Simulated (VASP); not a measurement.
Input of a VASP 6.6.1 run:

Contents of INCAR:

```
SYSTEM = CuSi16
PREC = Accurate ; ENCUT = 520
EDIFF = 1E-6 ; ISMEAR = 0
SIGMA = 0.05 ; LREAL = Auto
LASPH = .True. ; NELM = 150
ALGO = Normal ; ISIF = 2
LWAVE = .False. ; LCHARG = .False.
ISPIN = 2 ; MAGMOM = 0 0 0 0 0 0 0 0 0 0 0 0 0 0 0 0 1
LORBIT = 11 ; LMAXMIX = 4
GGA = PS ; IBRION = 2
NSW = 80 ; EDIFFG = -0.03
KPAR = 2
```

File KPOINTS:

```
regular mesh
0
Gamma
  2 2 2
  0 0 0
```

The input POSCAR:

```
CuSi16
1.0
    0.0000000000      5.4300000000      5.4300000000
    5.4300000000      0.0000000000      5.4300000000
    5.4300000000      5.4300000000      0.0000000000
Si Cu
16 1
Direct
    0.0000000000      0.0000000000      0.0000000000
    0.1250000000      0.1250000000      0.1250000000
    0.0000000000      0.0000000000      0.5000000000
    0.1250000000      0.1250000000      0.6250000000
    0.0000000000      0.5000000000      0.0000000000
    0.1250000000      0.6250000000      0.1250000000
    0.0000000000      0.5000000000      0.5000000000
    0.1250000000      0.6250000000      0.6250000000
    0.5000000000      0.0000000000      0.0000000000
    0.6250000000      0.1250000000      0.1250000000
    0.5000000000      0.0000000000      0.5000000000
    0.6250000000      0.1250000000      0.6250000000
    0.5000000000      0.5000000000      0.0000000000
    0.6250000000      0.6250000000      0.1250000000
    0.5000000000      0.5000000000      0.5000000000
    0.6250000000      0.6250000000      0.6250000000
    0.7473067000      0.7514118000      0.7533637000
```

Potentials or basis: VASP PAW PBE potentials, release 64 (Si, Cu).

Run with:

```bash
$ cat potpaw_PBE.64/Si/POTCAR potpaw_PBE.64/Cu/POTCAR > POTCAR
$ mpirun -np 4 vasp_std > vasp.out
```

(1) What does it give for the net moment?

(2) Estimate the energy gained by relaxing.

Answers

(1) 0.00 μB per cell.

(2) 2.8 meV/atom.

Caveat: the k points lie up to 0.50 Å⁻¹ apart.

The PBEsol relaxation behind this (17 atoms in its input) took 7.7 min on 4 MPI ranks of AMD EPYC 9R45 (Zen 5). The host was shared with other jobs, which can slow a run.
